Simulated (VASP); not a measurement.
# Be2NbP3 (P6/mmm) in VASP: single point with PBE

Aim: the single point of Be2NbP3 with PBE.

Everything below comes from runs of VASP 6.6.1. Logs are shortened: lines on timing, memory, paths and dates and some standing lists are left out, and cuts for length are marked.

### 1 The cell of the first run

Symmetry: P6/mmm, No. 191, hexagonal system. Conventional cell: a = 4.299 Å, b = 4.299 Å, c = 9.067 Å, α = 90.00°, β = 90.00°, γ = 120.00°. Be (site symmetry 6mm) has 1 P at 2.05 Å and 1 Nb at 2.49 Å within 2.7 Å. Within 3.3 Å of Nb (site symmetry 6/mmm) lie 2 Be at 2.49 Å. P (site symmetry -6m2) has 6 P at 2.48 Å and 6 Be at 3.22 Å within 3.3 Å. P (site symmetry 6/mmm) has 2 Be at 2.05 Å and 6 P at 2.48 Å within 2.7 Å.

The cell was generated, and may not be a known phase.

### 2 Single point, PBE, collinear spin

INCAR reads:

```
SYSTEM = Be2NbP3
PREC = Accurate ; ENCUT = 600
EDIFF = 1E-6 ; ISMEAR = 0
SIGMA = 0.1 ; LREAL = .False.
LASPH = .True. ; NELM = 200
ALGO = Normal ; ISIF = 2
LWAVE = .False. ; LCHARG = .False.
ISPIN = 2 ; MAGMOM = 0 0 2.04 0 0 0
LORBIT = 11 ; LMAXMIX = 4
GGA = PE ; NBANDS = 29
GGA_COMPAT = .False.
```

KPOINTS reads:

```
Automatic mesh
0
Gamma
  12 12 4
  0 0 0
```

POSCAR reads:

```
Be2NbP3
1.0
    4.2985640969      0.0000000000      0.0000000000
   -2.1492820485      3.7226657077      0.0000000000
    0.0000000000      0.0000000000      9.0668295539
Be Nb P
2 1 3
Direct
    0.0000000000      0.0000000000      0.2259117253
    0.0000000000      0.0000000000      0.7740882747
    0.0000000000      0.0000000000      0.5000000000
    0.3333333333      0.6666666667      0.0000000000
    0.6666666667      0.3333333333      0.0000000000
    0.0000000000      0.0000000000      0.0000000000
```

Potentials or basis: VASP PAW PBE potentials, release 64 (Be, Nb_sv, P).

The run is started by

```console
$ cat potpaw_PBE.64/Be/POTCAR potpaw_PBE.64/Nb_sv/POTCAR potpaw_PBE.64/P/POTCAR > POTCAR
$ mpirun -np 1 vasp_std > vasp.out
```

OUTCAR:

```text
SYSTEM = Be2NbP3
   PREC = Accurate
   ENCUT = 600
   EDIFF = 1E-6
   ISMEAR = 0
   LREAL = .False.
   LASPH = .True.
   NELM = 200
   ISIF = 2
   ISPIN = 2
   LORBIT = 11
   GGA = PE

 ion  position               nearest neighbor table
   1  0.000  0.000  0.226-   6 2.05   3 2.49
   2  0.000  0.000  0.774-   6 2.05   3 2.49
   3  0.000  0.000  0.500-   1 2.49   2 2.49
   4  0.333  0.667  0.000-   5 2.48   5 2.48   6 2.48   6 2.48   6 2.48   5 2.48
   5  0.667  0.333  0.000-   4 2.48   4 2.48   6 2.48   6 2.48   6 2.48   4 2.48
   6  0.000  0.000  0.000-   1 2.05   2 2.05   4 2.48   5 2.48   5 2.48   4 2.48   5 2.48   4 2.48

  LATTYP: Found a hexagonal cell.
 ALAT       =     4.2985640969
 C/A-ratio  =     2.1092693629

  Lattice vectors:

 A1 = (   4.2985640969,   0.0000000000,   0.0000000000)
 A2 = (  -2.1492820485,   3.7226657077,   0.0000000000)
 A3 = (   0.0000000000,   0.0000000000,   9.0668295539)

Analysis of symmetry for initial positions (statically):
=====================================================================
 Subroutine PRICEL returns:
 Original cell was already a primitive cell.

 Routine SETGRP: Setting up the symmetry group for a
 hexagonal supercell.

 Subroutine GETGRP returns: Found 24 space group operations
 (whereof 24 operations were pure point group operations)
 out of a pool of 24 trial point group operations.

The static configuration has the point symmetry D_6h.

Analysis of symmetry for dynamics (positions and initial velocities):
=====================================================================
 Subroutine PRICEL returns:
 Original cell was already a primitive cell.

 Routine SETGRP: Setting up the symmetry group for a
 hexagonal supercell.

 Subroutine GETGRP returns: Found 24 space group operations
 (whereof 24 operations were pure point group operations)
 out of a pool of 24 trial point group operations.

The dynamic configuration has the point symmetry D_6h.

Analysis of structural, dynamic, and magnetic symmetry:
=====================================================================
 Subroutine PRICEL returns:
 Original cell was already a primitive cell.

 Routine SETGRP: Setting up the symmetry group for a
 hexagonal supercell.

 Subroutine GETGRP returns: Found 24 space group operations
 (whereof 24 operations were pure point group operations)
 out of a pool of 24 trial point group operations.

The overall configuration has the point symmetry D_6h.

 Subroutine INISYM returns: Found 24 space group operations
 (whereof 24 operations are pure point group operations),
 and found     1 'primitive' translations

----------------------------------------------------------------------------------------

                                     Primitive cell

  volume of cell :     145.0885

  direct lattice vectors                    reciprocal lattice vectors
     4.298564097  0.000000000  0.000000000     0.232635824  0.134312356  0.000000000
    -2.149282048  3.722665708  0.000000000     0.000000000  0.268624711  0.000000000
     0.000000000  0.000000000  9.066829554     0.000000000  0.000000000  0.110292136

  length of vectors
     4.298564097  4.298564097  9.066829554     0.268624711  0.268624711  0.110292136

  position of ions in fractional coordinates (direct lattice)
     0.000000000  0.000000000  0.225911725
     0.000000000  0.000000000  0.774088275
     0.000000000  0.000000000  0.500000000
     0.333333333  0.666666667  0.000000000
     0.666666667  0.333333333  0.000000000
     0.000000000  0.000000000  0.000000000

  ion indices of the primitive-cell ions
   primitive index   ion index
                 1           1
                 2           2
                 3           3
                 4           4
                 5           5
                 6           6

----------------------------------------------------------------------------------------

 KPOINTS: Automatic mesh

[... 27 lines left out ...]
  0.250000  0.000000  0.000000      6.000000
  0.333333  0.000000  0.000000      6.000000
  0.416667  0.000000  0.000000      6.000000
[... 16 lines left out ...]
  0.250000  0.000000  0.250000     12.000000
  0.333333  0.000000  0.250000     12.000000
 [... further k-points ...]
   k-points           NKPTS =     57   k-points in BZ     NKDIM =     57   number of bands    NBANDS=     29
   number of dos      NEDOS =    301   number of ions     NIONS =      6
   total plane-waves  NPLWV =  93312
   dimension x,y,z NGX =    36 NGY =   36 NGZ =   72
   dimension x,y,z NGXF=    72 NGYF=   72 NGZF=  144
   ions per type =               2   1   3
   NGX,Y,Z   is equivalent  to a cutoff of  13.92, 13.92, 13.20 a.u.
   NGXF,Y,Z  is equivalent  to a cutoff of  27.85, 27.85, 26.40 a.u.
 SYSTEM =  Be2NbP3
   PREC   = accura    normal or accurate (medium, high low for compatibility)
   ISTART =      0    job   : 0-new  1-cont  2-samecut
   ICHARG =      2    charge: 1-file 2-atom 10-const
   ISPIN  =      2    spin polarized calculation?
   LNONCOLLINEAR =      F non collinear calculations
   LSORBIT =      F    spin-orbit coupling
   LASPH  =      T    aspherical Exc in radial PAW
   ENCUT  =  600.0 eV  44.10 Ry    6.64 a.u.   8.59  8.59 18.11*2*pi/ulx,y,z
   NELM   =    200;   NELMIN=  2; NELMDL= -5     # of ELM steps
   EDIFF  = 0.1E-05   stopping-criterion for ELM
   LREAL  =      F    real-space projection
   EDIFFG = 0.1E-04   stopping-criterion for IOM
   NSW    =      0    number of steps for IOM
   IBRION =     -1    ionic relax: 0-MD 1-quasi-New 2-CG
   NFREE  =      0    steps in history (QN), initial steepest desc. (CG)
   ISIF   =      2    stress and relaxation
   ISYM   =      2    0-nonsym 1-usesym 2-fastsym
   POTIM  = 0.5000    time-step for ionic-motion
   TEBEG  =    0.0;   TEEND  =   0.0 temperature during run
   PSTRESS=    0.0 pullay stress
   NELECT =      32.0000    total number of electrons
   NUPDOWN=      -1.0000    fix difference up-down
   EMIN   =  10.00;   EMAX   =-10.00  energy-range for DOS
   EFERMI =   0.00;   METHOD = LEGACY
   ISMEAR =     0;   SIGMA  =   0.10  broadening in eV -4-tet -1-fermi 0-gaus
   EFERMI_NEDOS =   21; number of points for ismear=-14 and -15
   IALGO  =     38    algorithm
   IMIX   =      4    mixing-type and parameters
     AMIX     =   0.40;   BMIX     =  1.00
     AMIX_MAG =   1.60;   BMIX_MAG =  1.00
  volume/ion in A,a.u.               =      24.18       163.18
  Fermi-wavevector in a.u.,A,eV,Ry     =   0.989116  1.869158 13.311264  0.978350
  Thomas-Fermi vector in A             =   2.120691
   LORBIT       =     11    0 simple, 1 ext, 2 COOP (PROOUT), +10 PAW based schemes
   GGA     = PE    functional components
   LHFCALC =     F    Hartree Fock is set to
   AEXX    =    0.0000 exact exchange contribution
   IVDW    =     0    specifies the selected vdW correction
   LEPSILON=     F    determine dielectric tensor
   LRPA    =     F    only Hartree local field effects (RPA)
 spin polarized calculation
 Gauss-broadening in eV      SIGMA  =   0.10
  energy-cutoff  :      600.00
  volume of cell :      145.09
 maximum number of plane-waves:      4884
 NGX is ok and might be reduce to    36

 number of electron      31.9999997 magnetization       4.3682880

 Free energy of the ion-electron system (eV)
  ---------------------------------------------------
  ext. energy  EPLUGINS =         0.00000000
  ---------------------------------------------------
  free energy    TOTEN  =       -23.62750892 eV

  energy without entropy =      -23.60036483  energy(sigma->0) =      -23.61393687

 E-fermi :   3.2735     XC(G=0):  -8.3790

 val. band max:        3.2722810905   @ k =   0.2500   0.0833   0.0000
 cond. band min:       3.2778277497   @ k =   0.4167   0.0000   0.5000
 fundamental gap:      0.0055466592
 Fermi energy:         3.2735218719

 spin component 1

 k-point     1 :       0.0000    0.0000    0.0000
  band No.  band energies     occupation
      1     -52.2284      1.00000
      2     -28.4973      1.00000
      3     -28.4973      1.00000
      4     -28.1845      1.00000
      5     -12.1283      1.00000
      6      -3.5517      1.00000
[... 733 lines left out ...]
     27       7.9483      0.00000
     28       8.7514      0.00000

 [... further k-points ...]

 spin component 2

 k-point     1 :       0.0000    0.0000    0.0000
  band No.  band energies     occupation
      1     -50.6652      1.00000
      2     -26.6871      1.00000
      3     -26.6871      1.00000
      4     -26.4311      1.00000
      5     -12.1069      1.00000
      6      -3.5276      1.00000
[... 733 lines left out ...]
     27       8.4549      0.00000
     28       8.9045      0.00000

 [... further k-points ...]

 [bands above 28 left out]

------------------------ aborting loop because EDIFF is reached ----------------------------------------

  FORCE on cell =-STRESS in cart. coord.  units (eV):
  Direction    XX          YY          ZZ          XY          YZ          ZX
  --------------------------------------------------------------------------------------
  -------------------------------------------------------------------------------------
  Total       -0.0750443     -0.0750443      0.0287407      0.0000000      0.0000000     -0.0000000
  in kB       -0.8286964     -0.8286964      0.3173771      0.0000000      0.0000000     -0.0000000
  external PRESSURE =      -0.4466719 kB  Pullay stress =       0.0000000 kB

 VOLUME and BASIS-vectors are now :
 -----------------------------------------------------------------------------
  energy-cutoff  :      600.00
  volume of cell :      145.09
      direct lattice vectors                 reciprocal lattice vectors
     4.298564097  0.000000000  0.000000000     0.232635824  0.134312356  0.000000000
    -2.149282048  3.722665708  0.000000000     0.000000000  0.268624711  0.000000000
     0.000000000  0.000000000  9.066829554     0.000000000  0.000000000  0.110292136

 POSITION                                       TOTAL-FORCE (eV/Angst)
 -----------------------------------------------------------------------------------
      0.00000      0.00000      2.04830        -0.000000      0.000000      0.011720
      0.00000      0.00000      7.01853         0.000000     -0.000000     -0.011720
      0.00000      0.00000      4.53341        -0.000000      0.000000      0.000000
     -0.00000      2.48178      0.00000         0.000000      0.000000      0.000000
      2.14928      1.24089      0.00000        -0.000000     -0.000000     -0.000000
      0.00000      0.00000      0.00000        -0.000000      0.000000      0.000000
 -----------------------------------------------------------------------------------
    total drift:                                0.000000     -0.000000      0.000000

  FREE ENERGIE OF THE ION-ELECTRON SYSTEM (eV)
  ---------------------------------------------------
  free  energy   TOTEN  =       -23.6275089242 eV

  energy  without entropy=      -23.6003648257  energy(sigma->0) =      -23.61393687

 total charge

# of ion       s       p       d       tot
------------------------------------------
    1        0.477   0.397   0.000   0.874
    2        0.477   0.397   0.000   0.874
    3        2.156   5.909   2.522  10.588
    4        1.137   1.241   0.000   2.378
    5        1.137   1.241   0.000   2.378
    6        1.074   1.409   0.000   2.483
--------------------------------------------------
tot          6.460  10.594   2.522  19.576

 magnetization (x)

# of ion       s       p       d       tot
------------------------------------------
    1        0.042   0.065   0.000   0.107
    2        0.042   0.065   0.000   0.107
    3        0.036   0.043   2.227   2.306
    4        0.002   0.011   0.000   0.013
    5        0.002   0.011   0.000   0.013
    6        0.003   0.008   0.000   0.011
--------------------------------------------------
tot          0.126   0.203   2.227   2.557
```

Run time: 5.9 min. Hardware: 1 thread of Intel Xeon 6975P-C (Granite Rapids), shared host; peak memory 0.67 GiB.

Results:

- Free energy: -23.6275 eV
- Pressure: 0.0 GPa
- Largest force: 0.012 eV/Å
- Net moment: 4.37 μB per cell
- Site moments: Be +0.11; Nb +2.31; P +0.01 μB
- Valence electrons inside the program's atomic spheres: Be 0.87; Nb 10.59; P 2.38, 2.48 (each value once)

Forces on the atoms (eV/Å):
```
Be   0.000  0.000  0.012
Be   0.000  0.000 -0.012
Nb   0.000  0.000  0.000
P    0.000  0.000  0.000
P    0.000  0.000  0.000
P    0.000  0.000  0.000
```

Levels at points of the mesh, in eV from the Fermi level:
Spin up:
| k point | band 16 | band 17 | band 18 | band 19 | band 20 | band 21 |
| --- | --- | --- | --- | --- | --- | --- |
| (0.00, 0.00, 0.00) | -0.33 | -0.33 | -0.16 | -0.16 | 0.02 | 1.66 |
| (0.50, 0.00, 0.00) | -0.14 | 0.33 | 0.50 | 0.55 | 1.14 | 1.29 |
| (0.00, 0.00, 0.50) | -0.33 | -0.33 | -0.10 | -0.10 | -0.06 | 1.87 |
| (0.50, 0.00, 0.50) | -0.04 | 0.50 | 0.51 | 0.79 | 1.14 | 1.32 |
Spin down:
```tsv
k point	band 10	band 11	band 12	band 13	band 14	band 15	band 16	band 17	band 18	band 19
(0.00, 0.00, 0.00)	-5.08	-4.72	-4.72	-2.79	-0.43	0.22	0.26	1.71	1.71	1.82
(0.50, 0.00, 0.00)	-3.25	-1.63	-0.10	0.63	0.82	0.96	0.99	1.06	1.19	1.20
(0.00, 0.00, 0.50)	-5.08	-4.72	-4.72	-2.21	-1.46	-0.03	0.29	1.82	1.82	1.89
(0.50, 0.00, 0.50)	-3.24	-1.29	-0.08	-0.04	0.29	0.96	0.99	1.18	1.56	1.88
```
